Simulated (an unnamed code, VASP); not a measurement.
# One calculation of Co, two programs

File INCAR:

```
SYSTEM = Co
PREC = Accurate
ENCUT = 520
EDIFF = 1E-7
ISMEAR = -1
SIGMA = 0.05
LREAL = .False.
LASPH = .True.
NELM = 150
ALGO = Normal
ISIF = 2
LWAVE = .False.
LCHARG = .True.
ISPIN = 2
MAGMOM = 1.898
LORBIT = 11
LMAXMIX = 4
GGA = PE
LELF = .True.
LVHAR = .True.
NBANDS = 14
```

The input KPOINTS:

```
Automatic mesh
0
Gamma
  22 22 22
  0 0 0
```

POSCAR

```
Co
1.0
    2.3084868164      0.0000000000      0.0000000000
    0.0000000000      2.3084868164      0.0000000000
    0.0000000000      0.0000000000      2.3084868164
Co
1
Direct
    0.0000000000      0.0000000000      0.0000000000
```

Input for the unnamed code:

```yaml
crystal:
  lattice:
    - [2.3084868164, 0.0, 0.0]
    - [0.0, 2.3084868164, 0.0]
    - [0.0, 0.0, 2.3084868164]
  atoms:
    - { symbol: Co, position: [0.0, 0.0, 0.0], spin: 1.898 }
hamiltonian:
  xc: pbe
  pseudopotentials:
    kind: paw
    paw:
      Co: "pseudopotentials/Co.paw"
basis:
  ecutwfc: 420
  fft_grid_basis: typed
kpoints:
  mp_grid: { grid: [22, 22, 22], shift: [0, 0, 0] }
magnetization:
  spin_polarized: true
scf:
  occupations: { method: fermi_dirac, width: 0.05 }
output:
  stress: true
```

Alike in both runs: task single point; functional PBE; k mesh 22 × 22 × 22; occupations fermi-dirac, width 0.05 eV; collinear spin.

|  | VASP | unnamed code |
| --- | --- | --- |
| version | VASP 6.6.1 | unnamed code |
| potentials or method | VASP PAW PBE potentials, release 64 (Co) | plane waves (420 eV) with PAW, scalar-relativistic |
| plane-wave cutoff (eV) | 520 | 420 |
| valence electrons in the cell | 9 | 17 |

|  | VASP | unnamed code | unnamed code less VASP |
| --- | --- | --- | --- |
| pressure (GPa) | 5.0 | 5.9 | +0.84 |
| net moment per atom (μB) | 1.80 | 1.81 | +0.012 |
| size of the moment on the site where the two differ most (μB) | 1.80 | 1.82 | +0.019 |

Site moments also hang on the region over which each program counts them. VASP's potentials hold 9 valence electrons a cell and the unnamed code's 17, so a difference there can come from the potentials and not from the codes.
